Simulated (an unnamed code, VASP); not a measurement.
## One calculation of HfB2, two programs

```xyz
3
Lattice="3.1217 0.0000 0.0000 -1.5608 2.7035 0.0000 0.0000 0.0000 3.4561" Properties=species:S:1:pos:R:3 pbc="T T T"
Hf    0.0000    0.0000    0.0000
B     0.0000    1.8023    1.7281
B     1.5608    0.9012    1.7281
```

Alike in both runs: functional PBE; dispersion D3(BJ); k mesh 15 × 15 × 12; occupations gaussian, width 0.1 eV; no spin polarisation.

The unnamed code relaxed the structure, and its values are those at the end. VASP's run is a single point on that final structure, the one shown.

|  | VASP | unnamed code |
| --- | --- | --- |
| version | VASP 6.6.1 | unnamed code |
| potentials or method | VASP PAW PBE potentials, release 64 (Hf_pv, B) | scalar-relativistic, plane waves, PAW |
| plane-wave cutoff (eV) | 520 | 420 |
| valence electrons in the cell | 16 | 32 |

The unnamed code gave:

```
gap on the k mesh at the Fermi level (eV) : none
pressure (GPa)                            : 0.0
```

Q: Which values does VASP return?

A: gap on the k mesh at the Fermi level (eV): none; pressure (GPa): -0.3.

A gap of «none» marks a metal or a gap that the smearing closes. VASP's potentials hold 16 valence electrons a cell and the unnamed code's 32, so a difference there can come from the potentials and not from the codes.

Spin-orbit coupling is off throughout.

How long it took:

|  | unnamed code | VASP |
| --- | --- | --- |
| wall time | 54 s | not given |
| run on | 1 thread | 1 core |
| processor | Intel Xeon at 2.7 GHz | Intel Xeon 6975P-C (Granite Rapids) |
| launch command | `dft run input.yaml --threads 1 --pin off --max-ram 3072MiB --backend cpu --events-out ev --progress --plain --runs-dir out` | `mpirun -np 1 vasp_std > vasp.out` |

Each run was timed once on a shared host, so it is rough. The unnamed code's time covers its whole relaxation, of 8 steps. The unnamed code was a development build.
